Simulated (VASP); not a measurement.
# InAs (I-4m2) in VASP: single point with LDA

Aim: the single point of InAs with LDA.

Everything below comes from runs of VASP 6.6.1. Logs are shortened: lines on timing, memory, paths and dates and some standing lists are left out, and cuts for length are marked.

## 1. The cell of the first run

It takes space group I-4m2 (No. 119, tetragonal). The conventional cell has a = 4.238 Å, b = 4.238 Å, c = 6.117 Å, α = 90.00°, β = 90.00°, γ = 90.00°. Within 3.4 Å of In (site symmetry -4m2) lie 4 As at 2.61 Å. Within 3.4 Å of As (site symmetry -4m2) lie 4 In at 2.61 Å.

## 2. Single point, LDA (strained cell)

Contents of INCAR:

```
PREC     = Accurate       # precision mode
ENCUT    = 500            # plane-wave cutoff, eV
EDIFF    = 1E-6           # SCF threshold, eV
ISMEAR   = 0              # smearing method
SIGMA    = 0.1            # smearing width, eV
LREAL    = False          # projectors in reciprocal space
LASPH    = True           # aspherical terms in the spheres
NELM     = 120            # most SCF steps
ALGO     = Normal         # electronic algorithm
ISIF     = 2              # what is computed and relaxed
LWAVE    = False          # write WAVECAR
LCHARG   = False          # write CHGCAR
GGA      = CA             # functional
NBANDS   = 16             # bands
GGA_COMPAT= False
```

Contents of KPOINTS:

```
regular mesh
0
Gamma
  10 10 10
```

Contents of POSCAR:

```
InAs
1.0
    0.0000000000      2.9968006974      3.0584085958
    2.9968006974      0.0000000000      3.0584085958
    2.9968006974      2.9968006974      0.0000000000
In As
1 1
Direct
    0.0000000000      0.0000000000      0.0000000000
    0.2500000000      0.2500000000      0.2500000000
```

Potentials or basis: VASP PAW LDA potentials, release 64 (In_d, As).

Started as:

```sh
cat potpaw_LDA.64/In_d/POTCAR potpaw_LDA.64/As/POTCAR > POTCAR
mpirun -np 1 vasp_std > vasp.out
```

OUTCAR:

```text
PREC = Accurate
   ENCUT = 500
   EDIFF = 1E-6
   ISMEAR = 0
   LREAL = False
   LASPH = True
   NELM = 120
   ISIF = 2
   GGA = CA

 ion  position               nearest neighbor table
   1  0.000  0.000  0.000-   2 2.61   2 2.61   2 2.61   2 2.61
   2  0.250  0.250  0.250-   1 2.61   1 2.61   1 2.61   1 2.61

  LATTYP: Found a body centered tetragonal cell.
 ALAT       =     4.2381161900
 C/A-ratio  =     1.4432868089

  Lattice vectors:

 A1 = (  -2.9968006974,   0.0000000000,   3.0584085958)
 A2 = (   2.9968006974,   0.0000000000,   3.0584085958)
 A3 = (   0.0000000000,   2.9968006974,  -3.0584085958)

Analysis of symmetry for initial positions (statically):
=====================================================================
 Subroutine PRICEL returns:
 Original cell was already a primitive cell.

 Routine SETGRP: Setting up the symmetry group for a
 body centered tetragonal supercell.

 Subroutine GETGRP returns: Found  8 space group operations
 (whereof  8 operations were pure point group operations)
 out of a pool of 16 trial point group operations.

The static configuration has the point symmetry D_2d.

Analysis of symmetry for dynamics (positions and initial velocities):
=====================================================================
 Subroutine PRICEL returns:
 Original cell was already a primitive cell.

 Routine SETGRP: Setting up the symmetry group for a
 body centered tetragonal supercell.

 Subroutine GETGRP returns: Found  8 space group operations
 (whereof  8 operations were pure point group operations)
 out of a pool of 16 trial point group operations.

The dynamic configuration has the point symmetry D_2d.

 Subroutine INISYM returns: Found  8 space group operations
 (whereof  8 operations are pure point group operations),
 and found     1 'primitive' translations

----------------------------------------------------------------------------------------

                                     Primitive cell

  volume of cell :      54.9340

  direct lattice vectors                    reciprocal lattice vectors
     0.000000000  2.996800697  3.058408596    -0.166844595  0.166844595  0.163483715
     2.996800697  0.000000000  3.058408596     0.166844595 -0.166844595  0.163483715
     2.996800697  2.996800697  0.000000000     0.166844595  0.166844595 -0.163483715

  length of vectors
     4.281901162  4.281901162  4.238116190     0.287056028  0.287056028  0.287056028

  position of ions in fractional coordinates (direct lattice)
     0.000000000  0.000000000  0.000000000
     0.250000000  0.250000000  0.250000000

  ion indices of the primitive-cell ions
   primitive index   ion index
                 1           1
                 2           2

----------------------------------------------------------------------------------------

 KPOINTS: regular mesh

Automatic generation of k-mesh.
 Grid dimensions read from file:
 generate k-points for:   10   10   10

 Generating k-lattice:

  Cartesian coordinates                     Fractional coordinates (reciprocal lattice)
    -0.016684460  0.016684460  0.016348372     0.100000000  0.000000000  0.000000000
     0.016684460 -0.016684460  0.016348372     0.000000000  0.100000000  0.000000000
     0.016684460  0.016684460 -0.016348372     0.000000000  0.000000000  0.100000000

  Length of vectors
     0.028705603  0.028705603  0.028705603

  Shift w.r.t. Gamma in fractional coordinates (k-lattice)
     0.000000000  0.000000000  0.000000000

 Subroutine IBZKPT returns following result:
 ===========================================

 Found    102 irreducible k-points:

 Following reciprocal coordinates:
            Coordinates               Weight
  0.000000  0.000000  0.000000      1.000000
  0.100000  0.000000  0.000000      8.000000
  0.200000  0.000000  0.000000      8.000000
  0.300000  0.000000  0.000000      8.000000
  0.400000  0.000000  0.000000      8.000000
  0.500000  0.000000  0.000000      4.000000
[... 16 lines left out ...]
  0.300000  0.300000  0.000000      2.000000
  0.400000  0.300000  0.000000      8.000000
 [... further k-points ...]
   k-points           NKPTS =    102   k-points in BZ     NKDIM =    102   number of bands    NBANDS=     16
   number of dos      NEDOS =    301   number of ions     NIONS =      2
   total plane-waves  NPLWV =  32768
   dimension x,y,z NGX =    32 NGY =   32 NGZ =   32
   dimension x,y,z NGXF=    64 NGYF=   64 NGZF=   64
   ions per type =               1   1
   NGX,Y,Z   is equivalent  to a cutoff of  12.42, 12.42, 12.55 a.u.
   NGXF,Y,Z  is equivalent  to a cutoff of  24.85, 24.85, 25.10 a.u.
 SYSTEM =  unknown system
   PREC   = accura    normal or accurate (medium, high low for compatibility)
   ISTART =      0    job   : 0-new  1-cont  2-samecut
   ICHARG =      2    charge: 1-file 2-atom 10-const
   ISPIN  =      1    spin polarized calculation?
   LNONCOLLINEAR =      F non collinear calculations
   LSORBIT =      F    spin-orbit coupling
   LASPH  =      T    aspherical Exc in radial PAW
   ENCUT  =  500.0 eV  36.75 Ry    6.06 a.u.   7.81  7.81  7.73*2*pi/ulx,y,z
   NELM   =    120;   NELMIN=  2; NELMDL= -5     # of ELM steps
   EDIFF  = 0.1E-05   stopping-criterion for ELM
   LREAL  =      F    real-space projection
   EDIFFG = 0.1E-04   stopping-criterion for IOM
   NSW    =      0    number of steps for IOM
   IBRION =     -1    ionic relax: 0-MD 1-quasi-New 2-CG
   NFREE  =      0    steps in history (QN), initial steepest desc. (CG)
   ISIF   =      2    stress and relaxation
   ISYM   =      2    0-nonsym 1-usesym 2-fastsym
   POTIM  = 0.5000    time-step for ionic-motion
   TEBEG  =    0.0;   TEEND  =   0.0 temperature during run
   PSTRESS=    0.0 pullay stress
   NELECT =      18.0000    total number of electrons
   NUPDOWN=      -1.0000    fix difference up-down
   EMIN   =  10.00;   EMAX   =-10.00  energy-range for DOS
   EFERMI =   0.00;   METHOD = LEGACY
   ISMEAR =     0;   SIGMA  =   0.10  broadening in eV -4-tet -1-fermi 0-gaus
   EFERMI_NEDOS =   21; number of points for ismear=-14 and -15
   IALGO  =     38    algorithm
   IMIX   =      4    mixing-type and parameters
     AMIX     =   0.40;   BMIX     =  1.00
     AMIX_MAG =   1.60;   BMIX_MAG =  1.00
  volume/ion in A,a.u.               =      27.47       185.36
  Fermi-wavevector in a.u.,A,eV,Ry     =   1.128631  2.132803 17.331205  1.273808
  Thomas-Fermi vector in A             =   2.265322
   LORBIT       =      0    0 simple, 1 ext, 2 COOP (PROOUT), +10 PAW based schemes
   GGA     = CA    functional components
   LHFCALC =     F    Hartree Fock is set to
   AEXX    =    0.0000 exact exchange contribution
   IVDW    =     0    specifies the selected vdW correction
   LEPSILON=     F    determine dielectric tensor
   LRPA    =     F    only Hartree local field effects (RPA)
 non-spin polarized calculation
 Gauss-broadening in eV      SIGMA  =   0.10
  energy-cutoff  :      500.00
  volume of cell :       54.93
 maximum number of plane-waves:      1417
   NGX = 15   NGY = 15   NGZ = 15

 number of electron      17.9999994 magnetization

 Free energy of the ion-electron system (eV)
  ---------------------------------------------------
  ext. energy  EPLUGINS =         0.00000000
  ---------------------------------------------------
  free energy    TOTEN  =        -9.02740709 eV

  energy without entropy =       -9.02721727  energy(sigma->0) =       -9.02731218

 E-fermi :   4.4568     XC(G=0):  -9.4395

 val. band max:        4.4358641650   @ k =   0.0000   0.0000   0.0000
 cond. band min:       5.2174419788   @ k =   0.5000   0.0000   0.0000
 fundamental gap:      0.7815778137
 Fermi energy:         4.4567556761

 k-point     1 :       0.0000    0.0000    0.0000
  band No.  band energies     occupation
      1      -9.9726      2.00000
      2      -9.9657      2.00000
      3      -9.9657      2.00000
      4      -9.8379      2.00000
      5      -9.8363      2.00000
      6      -7.5522      2.00000
[... 8 lines left out ...]
     15      13.9461      0.00000
     16      14.3114      0.00000

 k-point     2 :       0.1000    0.0000    0.0000
  band No.  band energies     occupation
      1      -9.9828      2.00000
      2      -9.9658      2.00000
      3      -9.9618      2.00000
      4      -9.8382      2.00000
      5      -9.8363      2.00000
      6      -7.4460      2.00000
[... 8 lines left out ...]
     15      13.2200      0.00000
     16      13.4950      0.00000

 k-point     3 :       0.2000    0.0000    0.0000
  band No.  band energies     occupation
      1     -10.0176      2.00000
      2      -9.9564      2.00000
      3      -9.9521      2.00000
      4      -9.8382      2.00000
      5      -9.8353      2.00000
      6      -7.1450      2.00000
[... 8 lines left out ...]
     15      12.9207      0.00000
     16      12.9762      0.00000

 k-point     4 :       0.3000    0.0000    0.0000
  band No.  band energies     occupation
      1     -10.0578      2.00000
      2      -9.9461      2.00000
      3      -9.9419      2.00000
      4      -9.8366      2.00000
      5      -9.8322      2.00000
      6      -6.7062      2.00000
[... 8 lines left out ...]
     15      13.1950      0.00000
     16      13.2003      0.00000
[... 324 lines left out ...]
 k-point    22 :      -0.2000    0.2000    0.0000
  band No.  band energies     occupation
      1     -10.0703      2.00000
      2      -9.9376      2.00000
      3      -9.9361      2.00000
      4      -9.8437      2.00000
      5      -9.8302      2.00000
      6      -6.5500      2.00000
[... 8 lines left out ...]
     15      14.1180      0.00000
     16      14.8298      0.00000

 k-point    23 :       0.3000    0.3000    0.0000
  band No.  band energies     occupation
      1     -10.1033      2.00000
      2      -9.9122      2.00000
      3      -9.9122      2.00000
      4      -9.8592      2.00000
      5      -9.8237      2.00000
      6      -6.4496      2.00000
[... 8 lines left out ...]
     15      15.1910      0.00000
     16      16.0966      0.00000

 k-point    24 :       0.4000    0.3000    0.0000
  band No.  band energies     occupation
      1     -10.1238      2.00000
      2      -9.9053      2.00000
      3      -9.9022      2.00000
      4      -9.8617      2.00000
      5      -9.8217      2.00000
      6      -6.0966      2.00000
[... 8 lines left out ...]
     15      15.5861      0.00000
     16      16.3264      0.00000

 [... further k-points ...]

------------------------ aborting loop because EDIFF is reached ----------------------------------------

  FORCE on cell =-STRESS in cart. coord.  units (eV):
  Direction    XX          YY          ZZ          XY          YZ          ZX
  --------------------------------------------------------------------------------------
  -------------------------------------------------------------------------------------
  Total        0.0490526      0.0490526     -0.2126537      0.0000000     -0.0000000      0.0000000
  in kB        1.4306428      1.4306428     -6.2021492      0.0000000     -0.0000000      0.0000000
  external PRESSURE =      -1.1136212 kB  Pullay stress =       0.0000000 kB

 VOLUME and BASIS-vectors are now :
 -----------------------------------------------------------------------------
  energy-cutoff  :      500.00
  volume of cell :       54.93
      direct lattice vectors                 reciprocal lattice vectors
     0.000000000  2.996800697  3.058408596    -0.166844595  0.166844595  0.163483715
     2.996800697  0.000000000  3.058408596     0.166844595 -0.166844595  0.163483715
     2.996800697  2.996800697  0.000000000     0.166844595  0.166844595 -0.163483715

 POSITION                                       TOTAL-FORCE (eV/Angst)
 -----------------------------------------------------------------------------------
      0.00000      0.00000      0.00000         0.000000      0.000000      0.000000
      1.49840      1.49840      1.52920        -0.000000     -0.000000     -0.000000
 -----------------------------------------------------------------------------------
    total drift:                                0.000000      0.000000     -0.000000

  FREE ENERGIE OF THE ION-ELECTRON SYSTEM (eV)
  ---------------------------------------------------
  free  energy   TOTEN  =        -9.0274070943 eV

  energy  without entropy=       -9.0272172684  energy(sigma->0) =       -9.02731218
```

It took 1.9 min on 1 thread of Intel Xeon 8481C, shared host; peak memory 0.21 GiB.

Results:

* Free energy: -9.0274 eV
* Pressure: -0.1 GPa
* Band gap on the k mesh: zero (filled and empty bands touch)

Levels at points of the mesh, in eV from the Fermi level:
```csv
k point,band 6,band 7,band 8,band 9,band 10,band 11,band 12,band 13
"(0.00, 0.00, 0.00)",-12.01,-0.42,-0.12,-0.02,-0.02,3.76,3.76,3.80
"(0.50, 0.00, 0.00)",-10.51,-5.92,-1.13,-1.00,0.76,4.50,4.62,6.64
"(0.50, 0.50, 0.00)",-10.00,-6.08,-2.35,-2.35,1.42,2.02,8.87,9.12
"(0.50, 0.00, 0.50)",-9.94,-5.96,-2.46,-2.45,1.32,1.84,9.01,9.04
```

Caveat: the cell differs from its parent crystal (strained cell); semilocal functionals underestimate gaps, and a narrow one can read as zero; spin-orbit coupling is left out, which moves the levels of the heavy elements.

The gap in the log of VASP goes by the Fermi energy; the results here count the filled bands.